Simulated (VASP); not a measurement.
# Si8O15 (a cell with a defect) in VASP: notebook, part 2 of 2

VASP 6.6.1. Earlier steps stand in the parts before.

### Step 3. Single point, PBE+D3(BJ)

INCAR reads:

```
  PREC = Accurate
  ENCUT = 520
  EDIFF = 1E-7
  ISMEAR = 0
  SIGMA = 0.02
  LREAL = Auto
  LASPH = True
  NELM = 80
  ALGO = Normal
  ISIF = 2
  LWAVE = False
  LCHARG = True
  GGA = PE
  IVDW = 12
  LELF = True
  LVHAR = True
  NBANDS = 78
```

KPOINTS reads:

```
Automatic mesh
0
Gamma
  2 2 2
```

POSCAR reads:

```
Si8O15
1.0
    0.0000000000      5.0462000000      4.4946000000
    4.0970000000      0.0000000000      4.4946000000
    4.0970000000      5.0462000000      0.0000000000
Si O
8 15
Direct
    0.2005853762      0.0515184214      0.9494830947
    0.2861926906      0.4482381949      0.0628156253
    0.8020802914      0.9494221228      0.0471314943
    0.2077059551      0.0450049301      0.4480923348
    0.7164717571      0.5403284248      0.4480355888
    0.7994505828      0.9522799923      0.5482559819
    0.3000488055      0.4543100816      0.5478791428
    0.6989895127      0.5483829089      0.9490783147
    0.3985868027      0.5190414938      0.2174851476
    0.2657035682      0.1570998876      0.6115531964
    0.3695167106      0.7137273143      0.5152030064
    0.4672281333      0.1126171854      0.1519168092
    0.0962538826      0.9932278853      0.2836302598
    0.2315366673      0.3473951764      0.8843372285
    0.1340303257      0.7880250745      0.9822456289
    0.9058127509      0.0185019894      0.7106371363
    0.7706038316      0.6513139375      0.1113193499
    0.8652164548      0.2150026832      0.0163369251
    0.9650116800      0.6153564154      0.6474104818
    0.5941239466      0.4819739999      0.7896819814
    0.7364602259      0.8463500856      0.3828314428
    0.6362842669      0.2840207288      0.4818795144
    0.5351822812      0.8859512661      0.8458301144
```

Potentials or basis: VASP PAW PBE potentials, release 64 (Si, O).

The run is started by

```console
cat potpaw_PBE.64/Si/POTCAR potpaw_PBE.64/O/POTCAR > POTCAR
mpirun -np 1 vasp_std > vasp.out
```

OUTCAR:

```text
PREC = Accurate
   ENCUT = 520
   EDIFF = 1E-7
   ISMEAR = 0
   LREAL = Auto
   LASPH = True
   NELM = 80
   ISIF = 2
   GGA = PE
   IVDW = 12
 IVDW          = 12

 ion  position               nearest neighbor table
   1  0.201  0.052  0.949-  14 1.76  15 1.77  23 1.78  13 1.78  18 1.82  10 1.84   3 2.71   7 2.72

   2  0.286  0.448  0.063-  14 1.78  15 1.79   9 1.83  20 1.83  12 1.83   4 2.66   8 2.76   5 3.05

   3  0.802  0.949  0.047-  18 1.77  17 1.77  12 1.77  16 1.78  15 1.81  21 1.83   1 2.71   5 2.73

   4  0.208  0.045  0.448-  12 1.75  11 1.76  10 1.76  16 1.78  13 1.81   2 2.66   6 2.74
   5  0.716  0.540  0.448-  21 1.78  22 1.78  20 1.80  17 1.85  11 1.89   3 2.73   7 2.77   2 3.05

   6  0.799  0.952  0.548-  22 1.76  23 1.77  21 1.77  13 1.78  16 1.82  19 1.82   8 2.73   4 2.74

   7  0.300  0.454  0.548-  11 1.76   9 1.76  10 1.78  19 1.78  14 1.83  22 1.83   1 2.72   5 2.77
[... 4 lines left out ...]
  10  0.266  0.157  0.612-   4 1.76   7 1.78   1 1.84
  11  0.370  0.714  0.515-   7 1.76   4 1.76   5 1.89
  12  0.467  0.113  0.152-   4 1.75   3 1.77   2 1.83
  13  0.096  0.993  0.284-   1 1.78   6 1.78   4 1.81
  14  0.232  0.347  0.884-   1 1.76   2 1.78   7 1.83
[... 228 lines left out ...]
  band No.  band energies     occupation
      1     -14.2842      2.00000
      2     -11.9745      2.00000
      3     -11.9655      2.00000
      4     -11.9144      2.00000
      5     -11.7626      2.00000
      6     -11.5829      2.00000
[... 597 lines left out ...]
     72      17.8688      0.00000
     73      18.0087      0.00000
 [bands above 73 left out]

------------------------ aborting loop because EDIFF is reached ----------------------------------------

 Edisp (eV)   -5.49293

 E8    (eV) :    -1.9027

  FORCE on cell =-STRESS in cart. coord.  units (eV):
  Direction    XX          YY          ZZ          XY          YZ          ZX
  --------------------------------------------------------------------------------------
  -------------------------------------------------------------------------------------
  Total      -2.53315    -0.73392    -2.09274     0.07311    -1.04489     0.76561
  in kB     -21.83839    -6.32717   -18.04155     0.63025    -9.00807     6.60038
  external pressure =      -15.40 kB  Pullay stress =        0.00 kB

 VOLUME and BASIS-vectors are now :
 -----------------------------------------------------------------------------
  energy-cutoff  :      520.00
  volume of cell :      185.85
      direct lattice vectors                 reciprocal lattice vectors
     0.000000000  5.046200000  4.494600000    -0.122040517  0.099084460  0.111244605
     4.097000000  0.000000000  4.494600000     0.122040517 -0.099084460  0.111244605
     4.097000000  5.046200000  0.000000000     0.122040517  0.099084460 -0.111244605

 POSITION                                       TOTAL-FORCE (eV/Angst)
 -----------------------------------------------------------------------------------
      4.10110      5.80348      1.13311        -0.003120      0.034538     -0.003854
      2.09379      1.76117      3.30097        -0.007101     -0.030664      0.003104
      4.08288      4.28529      7.87230         0.001870     -0.029059     -0.001354
      2.02022      3.30929      1.13583         0.002615      0.016856      0.004368
      4.04933      5.87634      5.64881        -0.009597      0.037065     -0.002751
      6.14770      6.80080      7.87333         0.000519     -0.034859     -0.000852
[... 15 lines left out ...]
      3.13789      5.64248      4.13640        -0.006924     -0.000126     -0.007047
      7.09511      6.96886      6.38743         0.002920     -0.003977     -0.005580
 -----------------------------------------------------------------------------------
    total drift:                                0.000500      0.009841     -0.005753

  FREE ENERGIE OF THE ION-ELECTRON SYSTEM (eV)
  ---------------------------------------------------
  free  energy   TOTEN  =      -178.2126710908 eV

  energy  without entropy=     -178.2126710908  energy(sigma->0) =     -178.21267109
```

stdout:

```text
POSCAR found type information on POSCAR SiO
 POSCAR found :  2 types and      23 ions
 scaLAPACK will be used
 LDA part: xc-table for (Slater+PW92), standard interpolation
 POSCAR, INCAR and KPOINTS ok, starting setup
 FFT: planning ... GRIDC
 FFT: planning ... GRID_SOFT
 FFT: planning ... GRID
 WAVECAR not read
 entering main loop
```

Wall time 5 min (1 thread of Intel Xeon Platinum 8259CL at 2.50GHz (Skylake/Cascade Lake), shared host); peak memory 0.35 GiB.

What came out:

```yaml
Free_energy: -178.2127 eV
Pressure: -1.5 GPa
Largest_force: 0.038 eV/Å
Band_gap_on_the_k_mesh: 3.12 eV
Dispersion_energy_per_atom: -0.239 eV
```

Forces on the atoms (eV/Å):
```
Si  -0.003  0.035 -0.004
Si  -0.007 -0.031  0.003
Si   0.002 -0.029 -0.001
Si   0.003  0.017  0.004
Si  -0.010  0.037 -0.003
Si   0.001 -0.035 -0.001
Si   0.005 -0.018  0.007
Si   0.002  0.031 -0.002
O    0.002  0.002 -0.012
O    0.000 -0.010 -0.007
O    0.000 -0.005  0.003
O    0.005 -0.005  0.001
O    0.005  0.002  0.013
O    0.008  0.007  0.010
O   -0.003  0.012 -0.013
O    0.003  0.000 -0.004
O   -0.009 -0.001 -0.008
O    0.002 -0.007  0.005
O   -0.002  0.003  0.003
O    0.000 -0.006  0.002
O    0.001  0.006  0.016
O   -0.007  0.000 -0.007
O    0.003 -0.004 -0.006
```

Stress tensor (GPa, compression positive):
```
-2.18  0.06  0.66
 0.06 -0.63 -0.90
 0.66 -0.90 -1.80
```

Levels at points of the mesh, in eV from the valence-band top:
```
           k point  band 58  band 59  band 60  band 61  band 62  band 63  band 64  band 65
(0.00, 0.00, 0.00)    -2.01    -2.00    -1.76    -0.71     3.57     4.55     4.80     6.17
(0.50, 0.00, 0.00)    -2.14    -2.08    -1.95    -0.07     3.12     4.74     5.77     6.06
(0.50, 0.50, 0.50)    -2.13    -2.00    -1.98    -0.21     3.70     4.21     5.72     5.99
(0.00, 0.50, 0.00)    -2.10    -1.99    -1.95    -0.12     3.50     4.36     5.82     6.25
(0.00, 0.00, 0.50)    -2.14    -2.06    -1.97    -0.21     3.41     4.25     5.97     6.14
(0.50, 0.50, 0.00)    -2.07    -2.04    -1.95    -0.29     3.49     4.61     6.41     6.44
(0.50, 0.00, 0.50)    -2.33    -2.02    -1.80     0.00     3.39     4.31     5.89     5.99
(0.00, 0.50, 0.50)    -2.13    -1.99    -1.91    -0.16     3.39     4.54     6.30     6.46
```

Caveat: the k points lie up to 0.61 Å⁻¹ apart.

### Step 4. Single point, PBE+D3(BJ)

INCAR is that of step 3.

KPOINTS reads:

```
regular mesh
0
Gamma
  2 2 2
```

POSCAR reads:

```
Si8O15
1.0
    0.0000000000      5.0462000000      4.4946000000
    4.0970000000      0.0000000000      4.4946000000
    4.0970000000      5.0462000000      0.0000000000
Si O
8 15
Direct
    0.2006381713      0.0459755677      0.9510182153
    0.2931974778      0.4543942494      0.0514418071
    0.7852716841      0.9593109950      0.0506190973
    0.2143016050      0.0523873220      0.4359743271
    0.6982941217      0.5510393073      0.4520583659
    0.8015498378      0.9520027292      0.5499260720
    0.2998998251      0.4489576511      0.5496355835
    0.7010862428      0.5480210937      0.9507410858
    0.4043466747      0.5072609404      0.2154537764
    0.2690122367      0.1530145921      0.6146235937
    0.3664708933      0.7124790033      0.5167410792
    0.0329456777      0.3879090947      0.3474299170
    0.1018421174      0.9814673405      0.2815439326
    0.2347634374      0.3432557393      0.8875343835
    0.1311666247      0.7863980641      0.9838789186
    0.9064571035      0.0183449029      0.7093986576
    0.7639841577      0.6540307768      0.1162800717
    0.8642802585      0.2162326257      0.0171835680
    0.9653193926      0.6144906615      0.6532056793
    0.5947733336      0.4817787482      0.7884961032
    0.7297913630      0.8491445606      0.3877177799
    0.6352770940      0.2853963942      0.4828012488
    0.5355806695      0.8850576402      0.8515467365
```

Potentials or basis: VASP PAW PBE potentials, release 64 (Si, O).

The run is started by

```console
cat potpaw_PBE.64/Si/POTCAR potpaw_PBE.64/O/POTCAR > POTCAR
mpirun -np 1 vasp_std > vasp.out
```

OUTCAR:

```text
PREC = Accurate
   ENCUT = 520
   EDIFF = 1E-7
   ISMEAR = 0
   LREAL = Auto
   LASPH = True
   NELM = 80
   ISIF = 2
   GGA = PE
   IVDW = 12
 IVDW          = 12

 ion  position               nearest neighbor table
   1  0.201  0.046  0.951-  15 1.76  13 1.76  14 1.78  23 1.78  10 1.83  18 1.83   7 2.72   3 2.76

   2  0.293  0.454  0.051-  12 1.75  15 1.76  14 1.76  20 1.78   9 1.81   4 2.66   8 2.74
   3  0.785  0.959  0.051-  17 1.78  18 1.78  16 1.80  21 1.85  15 1.88   5 2.73   1 2.76   4 3.06

   4  0.214  0.052  0.436-  10 1.78  11 1.79  13 1.83  16 1.83  12 1.83   2 2.66   6 2.76   3 3.06

   5  0.698  0.551  0.452-  22 1.77  21 1.77  12 1.77  20 1.78  11 1.81  17 1.83   7 2.71   3 2.73
[... 8 lines left out ...]
  10  0.269  0.153  0.615-   7 1.76   4 1.78   1 1.83
  11  0.366  0.712  0.517-   7 1.77   4 1.79   5 1.81
  12  0.033  0.388  0.347-   2 1.75   5 1.77   4 1.83
  13  0.102  0.981  0.282-   1 1.76   6 1.78   4 1.83
  14  0.235  0.343  0.888-   2 1.76   1 1.78   7 1.84
  15  0.131  0.786  0.984-   1 1.76   2 1.76   3 1.88
  16  0.906  0.018  0.709-   3 1.80   6 1.80   4 1.83
  17  0.764  0.654  0.116-   8 1.77   3 1.78   5 1.83
  18  0.864  0.216  0.017-   8 1.76   3 1.78   1 1.83
  19  0.965  0.614  0.653-   8 1.77   7 1.78   6 1.83
  20  0.595  0.482  0.788-   2 1.78   5 1.78   8 1.82
  21  0.730  0.849  0.388-   5 1.77   6 1.79   3 1.85
  22  0.635  0.285  0.483-   5 1.77   6 1.77   7 1.82
  23  0.536  0.885  0.852-   1 1.78   6 1.79   8 1.82

  LATTYP: Found a face centered orthorhombic cell.
 ALAT       =     8.1940000000
 B/A-ratio  =     1.0970466195
 C/A-ratio  =     1.2316817183

  Lattice vectors:

 A1 = (   0.0000000000,   5.0462000000,  -4.4946000000)
 A2 = (   4.0970000000,   5.0462000000,   0.0000000000)
 A3 = (   4.0970000000,   0.0000000000,  -4.4946000000)

Analysis of symmetry for initial positions (statically):
=====================================================================
 Subroutine PRICEL returns:
 Original cell was already a primitive cell.

[... 169 lines left out ...]
  Thomas-Fermi vector in A             =   2.543467
   LORBIT       =      0    0 simple, 1 ext, 2 COOP (PROOUT), +10 PAW based schemes
   GGA     = PE    functional components
   LHFCALC =     F    Hartree Fock is set to
   AEXX    =    0.0000 exact exchange contribution
   IVDW    =    12    specifies the selected vdW correction
   LEPSILON=     F    determine dielectric tensor
   LRPA    =     F    only Hartree local field effects (RPA)
 non-spin polarized calculation
 Gauss-broadening in eV      SIGMA  =   0.02
  energy-cutoff  :      520.00
  volume of cell :      185.85
 maximum number of plane-waves:      5022
   NGX = 25   NGY = 23   NGZ = 25

 number of electron     122.0000004 magnetization

 Free energy of the ion-electron system (eV)
  ---------------------------------------------------
  ext. energy  EPLUGINS =         0.00000000
  ---------------------------------------------------
  free energy    TOTEN  =      -172.71936563 eV

  energy without entropy =     -172.71936563  energy(sigma->0) =     -172.71936563

 E-fermi :   9.2190     XC(G=0): -12.1506

 val. band max:        9.0970124229   @ k =   0.5000   0.0000   0.5000
 cond. band min:      12.2138280071   @ k =   0.5000   0.0000   0.0000
 fundamental gap:      3.1168155842
 Fermi energy:         9.2190304106

 k-point     1 :       0.0000    0.0000    0.0000
  band No.  band energies     occupation
      1     -14.2851      2.00000
      2     -11.9748      2.00000
      3     -11.9661      2.00000
      4     -11.9153      2.00000
      5     -11.7659      2.00000
      6     -11.5844      2.00000
[... 597 lines left out ...]
     72      17.8734      0.00000
     73      18.0085      0.00000
 [bands above 73 left out]

------------------------ aborting loop because EDIFF is reached ----------------------------------------

 Edisp (eV)   -5.49292

 E8    (eV) :    -1.9027

  FORCE on cell =-STRESS in cart. coord.  units (eV):
  Direction    XX          YY          ZZ          XY          YZ          ZX
  --------------------------------------------------------------------------------------
  -------------------------------------------------------------------------------------
  Total      -2.52955    -0.74847    -2.05876     0.08375    -0.93296     0.69527
  in kB     -21.80730    -6.45260   -17.74865     0.72200    -8.04310     5.99393
  external pressure =      -15.34 kB  Pullay stress =        0.00 kB

 VOLUME and BASIS-vectors are now :
 -----------------------------------------------------------------------------
  energy-cutoff  :      520.00
  volume of cell :      185.85
      direct lattice vectors                 reciprocal lattice vectors
     0.000000000  5.046200000  4.494600000    -0.122040517  0.099084460  0.111244605
     4.097000000  0.000000000  4.494600000     0.122040517 -0.099084460  0.111244605
     4.097000000  5.046200000  0.000000000     0.122040517  0.099084460 -0.111244605

 POSITION                                       TOTAL-FORCE (eV/Angst)
 -----------------------------------------------------------------------------------
      4.08468      5.81149      1.10843         0.003108      0.020939     -0.002435
      2.07241      1.73912      3.36013        -0.002823     -0.037138      0.011779
      4.13768      4.21807      7.84120         0.016951     -0.041301      0.000884
      2.00082      3.28142      1.19866         0.006690      0.044938     -0.008712
      4.10969      5.80491      5.61525        -0.001871      0.026098     -0.007828
      6.15340      6.81982      7.88152         0.005203     -0.032363      0.002825
[... 15 lines left out ...]
      3.14731      5.64205      4.13806        -0.000012      0.005370     -0.006667
      7.11487      6.99972      6.38520         0.001582     -0.000040     -0.012174
 -----------------------------------------------------------------------------------
    total drift:                               -0.001091     -0.005096      0.007230

  FREE ENERGIE OF THE ION-ELECTRON SYSTEM (eV)
  ---------------------------------------------------
  free  energy   TOTEN  =      -178.2122890710 eV

  energy  without entropy=     -178.2122890710  energy(sigma->0) =     -178.21228907
```

OSZICAR:

```text
N       E                     dE             d eps       ncg     rms          rms(c)
DAV:   1     0.646860465123E+03    0.64686E+03   -0.68103E+04  1248   0.153E+03
DAV:   2    -0.150213420506E+03   -0.79707E+03   -0.77819E+03  1472   0.333E+02
DAV:   3    -0.189827168872E+03   -0.39614E+02   -0.39383E+02  1544   0.760E+01
DAV:   4    -0.190239420592E+03   -0.41225E+00   -0.41122E+00  1528   0.857E+00
DAV:   5    -0.190244352112E+03   -0.49315E-02   -0.49272E-02  1512   0.875E-01    0.331E+01
DAV:   6    -0.172511397436E+03    0.17733E+02   -0.71024E+01  1402   0.302E+01    0.150E+01
DAV:   7    -0.172644096293E+03   -0.13270E+00   -0.22610E+00  1504   0.528E+00    0.561E+00
DAV:   8    -0.172692045573E+03   -0.47949E-01   -0.76659E-02  1472   0.138E+00    0.228E+00
DAV:   9    -0.172718526953E+03   -0.26481E-01   -0.34797E-02  1480   0.101E+00    0.473E-01
DAV:  10    -0.172719150307E+03   -0.62335E-03   -0.20139E-03  1536   0.194E-01    0.248E-01
DAV:  11    -0.172719338634E+03   -0.18833E-03   -0.50009E-04  1496   0.109E-01    0.526E-02
DAV:  12    -0.172719361028E+03   -0.22394E-04   -0.62196E-05  1488   0.406E-02    0.105E-02
DAV:  13    -0.172719365563E+03   -0.45342E-05   -0.16608E-05  1488   0.181E-02    0.812E-03
DAV:  14    -0.172719365652E+03   -0.89247E-07   -0.19946E-06  1512   0.844E-03    0.383E-03
DAV:  15    -0.172719365633E+03    0.18608E-07   -0.74186E-07  1456   0.378E-03
   1 F= -.17821229E+03 E0= -.17821229E+03  d E =-.964943E-19
```

stdout:

```text
POSCAR found type information on POSCAR SiO
 POSCAR found :  2 types and      23 ions
 scaLAPACK will be used
 LDA part: xc-table for (Slater+PW92), standard interpolation
 POSCAR, INCAR and KPOINTS ok, starting setup
 FFT: planning ... GRIDC
 FFT: planning ... GRID_SOFT
 FFT: planning ... GRID
 WAVECAR not read
 entering main loop
```

Run time: 5.4 min. Hardware: 1 thread of Intel Xeon Platinum 8259CL at 2.50GHz (Skylake/Cascade Lake), shared host; peak memory 0.35 GiB.

Results:

| Property | Result |
| --- | --- |
| Free energy | -178.2123 eV |
| Pressure | -1.5 GPa |
| Largest force | 0.046 eV/Å |
| Band gap on the k mesh | 3.12 eV |
| Dispersion energy per atom | -0.239 eV |

Forces in eV/Å, atoms in the order of the input:
```
Si   0.003  0.021 -0.002
Si  -0.003 -0.037  0.012
Si   0.017 -0.041  0.001
Si   0.007  0.045 -0.009
Si  -0.002  0.026 -0.008
Si   0.005 -0.032  0.003
Si  -0.003 -0.030  0.002
Si   0.004  0.038  0.005
O   -0.003 -0.004 -0.023
O   -0.002 -0.004 -0.010
O    0.005 -0.010  0.012
O   -0.006  0.003  0.004
O   -0.010 -0.003  0.008
O   -0.001  0.011  0.005
O   -0.004  0.014 -0.005
O   -0.002  0.005 -0.002
O   -0.007 -0.011 -0.007
O    0.000  0.001  0.011
O   -0.006  0.008  0.004
O   -0.001 -0.005  0.001
O    0.007  0.000  0.017
O    0.000  0.005 -0.007
O    0.002  0.000 -0.012
```

Stress tensor (GPa, compression positive):
```
-2.18  0.07  0.60
 0.07 -0.65 -0.80
 0.60 -0.80 -1.77
```

Caveat: the k points lie up to 0.61 Å⁻¹ apart.

### Step 5. Overview

```csv
task,cell,gap on the mesh (eV),pressure (GPa),largest force (eV/Å)
relaxation of the atoms,"atoms relaxed, atomic positions A",3.13,-1.6,0.02
single point,"as given, atomic positions B",3.12,-1.5,0.04
single point,"as given, atomic positions C",3.12,-1.5,0.05
```

Alike in all rows: level PBE+D3(BJ); potentials or basis VASP PAW PBE potentials, release 64 (Si, O); no spin polarisation; k mesh 2 × 2 × 2; cutoff (eV) 520; smearing gaussian 0.02 eV.

Caveats: all runs use coarse meshes.

Total energies depend on the potentials used, so only differences within one code and one set of settings carry meaning.
